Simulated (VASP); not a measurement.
# BeSe2 (C2/c) in VASP: single point with LDA

Aim: the single point of BeSe2 with LDA.

Program: VASP 6.6.1. These are calculated values, not measurements. Logs are shortened: lines on timing, memory, paths and dates and some standing lists are left out, and cuts for length are marked.

### 1 The cell of the first run

The typed cell holds 6 atoms: a = 5.218 Å, b = 5.218 Å, c = 6.495 Å, α = 104.55°, β = 104.55°, γ = 39.17°.

### 2 Single point, LDA

The input, INCAR:

```
ALGO = Normal
EDIFF = 1E-7
ENCUT = 520
GGA = CA
ISIF = 2
ISMEAR = 0
LASPH = True
LCHARG = False
LREAL = False
LWAVE = False
NBANDS = 23
NELM = 100
PREC = Accurate
SIGMA = 0.1
```

The input, KPOINTS:

```
k-points
0
Gamma
  12 12 6
```

The input, POSCAR:

```
BeSe2
1.0
    4.8326027033     -1.7492237620      0.9041661053
    4.8326027033      1.7492237620      0.9041661053
   -2.8539927510      0.0000000000      5.8345984600
Be Se
2 4
Direct
    0.7494343504      0.2505656496      0.2500000000
    0.2505656496      0.7494343504      0.7500000000
    0.8726139721      0.3725055552     -0.0213320178
    0.6274944448      0.1273860279      0.5213320178
    0.1273860279      0.6274944448      1.0213320178
    0.3725055552      0.8726139721      0.4786679822
```

Potentials or basis: VASP PAW LDA potentials, release 64 (Be, Se).

On the command line:

```bash
> cat potpaw_LDA.64/Be/POTCAR potpaw_LDA.64/Se/POTCAR > POTCAR
> mpirun -np 1 vasp_std > vasp.out
```

OUTCAR:

```text
EDIFF = 1E-7
   ENCUT = 520
   GGA = CA
   ISIF = 2
   ISMEAR = 0
   LASPH = True
   LREAL = False
   NELM = 100
   PREC = Accurate

 ion  position               nearest neighbor table
   1  0.749  0.251  0.250-   3 2.39   4 2.39   6 2.40   5 2.40   5 2.40   6 2.40
   2  0.251  0.749  0.750-   5 2.39   6 2.39   3 2.40   4 2.40   3 2.40   4 2.40
   3  0.873  0.373  0.979-   1 2.39   2 2.40   2 2.40   5 2.45
   4  0.627  0.127  0.521-   1 2.39   2 2.40   2 2.40   6 2.45
   5  0.127  0.627  0.021-   2 2.39   1 2.40   1 2.40   3 2.45
   6  0.373  0.873  0.479-   2 2.39   1 2.40   1 2.40   4 2.45

  LATTYP: Found a base centered monoclinic cell.
 ALAT       =     9.8329172139
 B/A-ratio  =     0.3557893805
 C/A-ratio  =     0.6605582600
 COS(beta)  =    -0.2667035918

  Lattice vectors:

 A1 = (   4.8326027033,  -1.7492237620,   0.9041661053)
 A2 = (   4.8326027033,   1.7492237620,   0.9041661053)
 A3 = (  -2.8539927510,   0.0000000000,   5.8345984600)

Analysis of symmetry for initial positions (statically):
=====================================================================
 Subroutine PRICEL returns:
 Original cell was already a primitive cell.

 Routine SETGRP: Setting up the symmetry group for a
 base centered monoclinic supercell.

 Subroutine GETGRP returns: Found  4 space group operations
 (whereof  2 operations were pure point group operations)
 out of a pool of  4 trial point group operations.

The static configuration has the point symmetry S_2 .
 The point group associated with its full space group is C_2h.

Analysis of symmetry for dynamics (positions and initial velocities):
=====================================================================
 Subroutine PRICEL returns:
 Original cell was already a primitive cell.

 Routine SETGRP: Setting up the symmetry group for a
 base centered monoclinic supercell.

 Subroutine GETGRP returns: Found  4 space group operations
 (whereof  2 operations were pure point group operations)
 out of a pool of  4 trial point group operations.

The dynamic configuration has the point symmetry S_2 .
 The point group associated with its full space group is C_2h.

 Subroutine INISYM returns: Found  4 space group operations
[... 102 lines left out ...]
   LASPH  =      T    aspherical Exc in radial PAW
   ENCUT  =  520.0 eV  38.22 Ry    6.18 a.u.   9.70  9.70 12.08*2*pi/ulx,y,z
   NELM   =    100;   NELMIN=  2; NELMDL= -5     # of ELM steps
   EDIFF  = 0.1E-06   stopping-criterion for ELM
   LREAL  =      F    real-space projection
   EDIFFG = 0.1E-05   stopping-criterion for IOM
   NSW    =      0    number of steps for IOM
   IBRION =     -1    ionic relax: 0-MD 1-quasi-New 2-CG
   NFREE  =      0    steps in history (QN), initial steepest desc. (CG)
   ISIF   =      2    stress and relaxation
   ISYM   =      2    0-nonsym 1-usesym 2-fastsym
   POTIM  = 0.5000    time-step for ionic-motion
   TEBEG  =    0.0;   TEEND  =   0.0 temperature during run
   PSTRESS=    0.0 pullay stress
   NELECT =      28.0000    total number of electrons
   NUPDOWN=      -1.0000    fix difference up-down
   EMIN   =  10.00;   EMAX   =-10.00  energy-range for DOS
   EFERMI =   0.00;   METHOD = LEGACY
   ISMEAR =     0;   SIGMA  =   0.10  broadening in eV -4-tet -1-fermi 0-gaus
   EFERMI_NEDOS =   21; number of points for ismear=-14 and -15
   IALGO  =     38    algorithm
   IMIX   =      4    mixing-type and parameters
     AMIX     =   0.40;   BMIX     =  1.00
     AMIX_MAG =   1.60;   BMIX_MAG =  1.00
  volume/ion in A,a.u.               =      17.95       121.10
  Fermi-wavevector in a.u.,A,eV,Ry     =   1.044948  1.974665 14.856422  1.091916
  Thomas-Fermi vector in A             =   2.179723
   LORBIT       =      0    0 simple, 1 ext, 2 COOP (PROOUT), +10 PAW based schemes
   GGA     = CA    functional components
   LHFCALC =     F    Hartree Fock is set to
   AEXX    =    0.0000 exact exchange contribution
   IVDW    =     0    specifies the selected vdW correction
   LEPSILON=     F    determine dielectric tensor
   LRPA    =     F    only Hartree local field effects (RPA)
 non-spin polarized calculation
 Gauss-broadening in eV      SIGMA  =   0.10
  energy-cutoff  :      520.00
  volume of cell :      107.67
 maximum number of plane-waves:      2933
   NGX = 19   NGY = 19   NGZ = 25

 number of electron      28.0000002 magnetization

 Free energy of the ion-electron system (eV)
  ---------------------------------------------------
  ext. energy  EPLUGINS =         0.00000000
  ---------------------------------------------------
  free energy    TOTEN  =       -26.43878718 eV

  energy without entropy =      -26.43272153  energy(sigma->0) =      -26.43575435

 E-fermi :   4.9691     XC(G=0): -10.0827

 val. band max:        4.9666922746   @ k =  -0.3333  -0.4167   0.3333
 cond. band min:       4.9710110750   @ k =  -0.4167   0.4167   0.3333
 fundamental gap:      0.0043188004
 Fermi energy:         4.9690815895

 k-point     1 :       0.0000    0.0000    0.0000
  band No.  band energies     occupation
      1     -10.9328      2.00000
      2      -9.8457      2.00000
      3      -6.8657      2.00000
      4      -6.7319      2.00000
      5      -2.2990      2.00000
      6      -1.9270      2.00000
[... 613 lines left out ...]
     22      11.6665      0.00000
     23      11.7017      0.00000

 [... further k-points ...]

------------------------ aborting loop because EDIFF is reached ----------------------------------------

  FORCE on cell =-STRESS in cart. coord.  units (eV):
  Direction    XX          YY          ZZ          XY          YZ          ZX
  --------------------------------------------------------------------------------------
  -------------------------------------------------------------------------------------
  Total        0.1885137      0.1349752      0.1061095      0.0000000      0.0000000      0.0294180
  in kB        2.8051430      2.0084733      1.5789423      0.0000000      0.0000000      0.4377497
  external PRESSURE =       2.1308529 kB  Pullay stress =       0.0000000 kB

 VOLUME and BASIS-vectors are now :
 -----------------------------------------------------------------------------
  energy-cutoff  :      520.00
  volume of cell :      107.67
      direct lattice vectors                 reciprocal lattice vectors
     4.832602703 -1.749223762  0.904166105     0.094788969 -0.285841075  0.046366007
     4.832602703  1.749223762  0.904166105     0.094788969  0.285841075  0.046366007
    -2.853992751  0.000000000  5.834598460    -0.029378191  0.000000000  0.157021064

 POSITION                                       TOTAL-FORCE (eV/Angst)
 -----------------------------------------------------------------------------------
      4.11910     -0.87263      2.36282         0.000000     -0.003753     -0.000000
      2.69211      0.87263      5.28011         0.000000      0.003753     -0.000000
      3.22406     -0.87480      6.83593        -0.005224     -0.003068      0.009694
      2.16016     -0.87480      3.72430         0.005224     -0.003068     -0.009694
      3.58716      0.87480      0.80700         0.005224      0.003068     -0.009694
      4.65105      0.87480      3.91863        -0.005224      0.003068      0.009694
 -----------------------------------------------------------------------------------
    total drift:                                0.000000     -0.000000     -0.000000

  FREE ENERGIE OF THE ION-ELECTRON SYSTEM (eV)
  ---------------------------------------------------
  free  energy   TOTEN  =       -26.4387871775 eV

  energy  without entropy=      -26.4327215293  energy(sigma->0) =      -26.43575435
```

OSZICAR:

```text
N       E                     dE             d eps       ncg     rms          rms(c)
DAV:   1     0.114065718400E+03    0.11407E+03   -0.11646E+04 11132   0.104E+03
DAV:   2    -0.175164819032E+02   -0.13158E+03   -0.12491E+03 14824   0.171E+02
DAV:   3    -0.267434293279E+02   -0.92269E+01   -0.91337E+01 14823   0.469E+01
DAV:   4    -0.268451359273E+02   -0.10171E+00   -0.10159E+00 13439   0.541E+00
DAV:   5    -0.268460851325E+02   -0.94921E-03   -0.94898E-03 14797   0.505E-01    0.816E+00
DAV:   6    -0.265180639484E+02    0.32802E+00   -0.33268E-01 13113   0.293E+00    0.497E+00
DAV:   7    -0.264415395940E+02    0.76524E-01   -0.24895E-01 14031   0.238E+00    0.934E-01
DAV:   8    -0.264388430451E+02    0.26965E-02   -0.32718E-02 12882   0.958E-01    0.271E-01
DAV:   9    -0.264388090952E+02    0.33950E-04   -0.14108E-03 14030   0.201E-01    0.947E-02
DAV:  10    -0.264387851314E+02    0.23964E-04   -0.12565E-04 14141   0.557E-02    0.197E-02
DAV:  11    -0.264387879638E+02   -0.28325E-05   -0.20760E-05 14288   0.243E-02    0.692E-03
DAV:  12    -0.264387871148E+02    0.84906E-06   -0.62859E-06 13239   0.127E-02    0.348E-03
DAV:  13    -0.264387871775E+02   -0.62743E-07   -0.34336E-07 13796   0.287E-03
   1 F= -.26438787E+02 E0= -.26435754E+02  d E =-.606565E-02
```

It took 17 min on 1 thread of Intel Xeon 8259CL, shared host; peak memory 0.58 GiB.

Results:

```yaml
Free_energy: -26.4388 eV
Pressure: 0.2 GPa
Largest_force: 0.011 eV/Å
Band_gap_on_the_k_mesh: zero (bands 14 and 15 overlap by 0.63 eV)
```

Forces on the atoms (eV/Å):
```
Be   0.000 -0.004  0.000
Be   0.000  0.004  0.000
Se  -0.005 -0.003  0.010
Se   0.005 -0.003 -0.010
Se   0.005  0.003 -0.010
Se  -0.005  0.003  0.010
```

Stress tensor (GPa, compression positive):
```
0.28 0.00 0.04
0.00 0.20 0.00
0.04 0.00 0.16
```

Levels at points of the mesh, in eV from the Fermi level:
```tsv
k point	band 10	band 11	band 12	band 13	band 14	band 15	band 16	band 17	band 18	band 19
(0.00, 0.00, 0.00)	-2.10	-1.26	-1.20	-0.83	-0.66	2.00	2.52	2.62	3.43	3.59
(0.50, 0.00, 0.00)	-4.50	-2.36	-2.36	-2.15	-2.15	1.09	1.09	4.26	4.26	4.97
(0.50, 0.50, 0.00)	-2.05	-1.77	-1.35	-1.10	-0.89	0.03	0.64	2.44	3.14	4.86
(0.00, 0.00, 0.50)	-2.24	-2.15	-2.15	-0.83	-0.83	2.39	2.39	3.84	3.84	5.08
(0.50, 0.00, 0.50)	-3.42	-2.93	-2.47	-1.87	-0.24	0.24	0.81	2.24	2.79	3.66
(0.50, 0.50, 0.50)	-2.85	-2.65	-2.65	-0.77	-0.77	0.53	0.53	3.68	3.68	5.80
```

Caveat: semilocal functionals underestimate gaps, and a narrow one can read as zero.
